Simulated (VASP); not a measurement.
Wanted: the native input for a VASP 6.6.1 run.

```
Task                   : single point
Functional             : PBE
Potentials or basis    : VASP PAW PBE potentials, release 64 (Cd)
Cutoff                 : 500 eV
k mesh                 : 20 × 20 × 9
Occupations            : fermi-dirac, width 0.05 eV
Spin                   : no spin polarisation
Dipole correction      : no
Further INCAR settings : ALGO = Normal; EDIFF = 1e-06; NBANDS = 19
```

The structure of Cd lies in POSCAR:

```
Cd
1.0
    3.0043899335      0.0000000000      0.0000000000
   -1.5021949668      2.6018780053      0.0000000000
    0.0000000000      0.0000000000      5.9056063737
Cd
2
Direct
    0.3333333333      0.6666666667      0.2500000000
    0.6666666667      0.3333333333      0.7500000000
```

These files were run (other wordings do the same):

INCAR

```
SYSTEM = Cd
ALGO     = Normal         ! electronic algorithm
EDIFF    = 1E-6           ! SCF threshold, eV
ENCUT    = 500            ! plane-wave cutoff, eV
GGA      = PE             ! functional
GGA_COMPAT= .False.      
ISIF     = 2              ! what is computed and relaxed
ISMEAR   = -1             ! smearing method
LASPH    = .True.         ! aspherical terms in the spheres
LCHARG   = .False.        ! write CHGCAR
LREAL    = .False.        ! projectors in reciprocal space
LWAVE    = .False.        ! write WAVECAR
NBANDS   = 19             ! bands
NELM     = 120            ! most SCF steps
PREC     = Accurate       ! precision mode
SIGMA    = 0.05           ! smearing width, eV
```

KPOINTS

```
k-points
0
Gamma
  20 20 9
  0 0 0
```

Potentials or basis: VASP PAW PBE potentials, release 64 (Cd).

The run is started by

```sh
$ cat potpaw_PBE.64/Cd/POTCAR > POTCAR
$ mpirun -np 1 vasp_std > vasp.out
```

It gave:

```yaml
Pressure: 0.2 GPa
Band_gap_on_the_k_mesh: zero (bands 12 and 13 overlap by 4.24 eV)
```

Wall time 2.3 min on 1 thread of AMD EPYC 7R43 64-Core Processor (Zen 3), with other jobs on the host, peak memory 0.24 GiB.
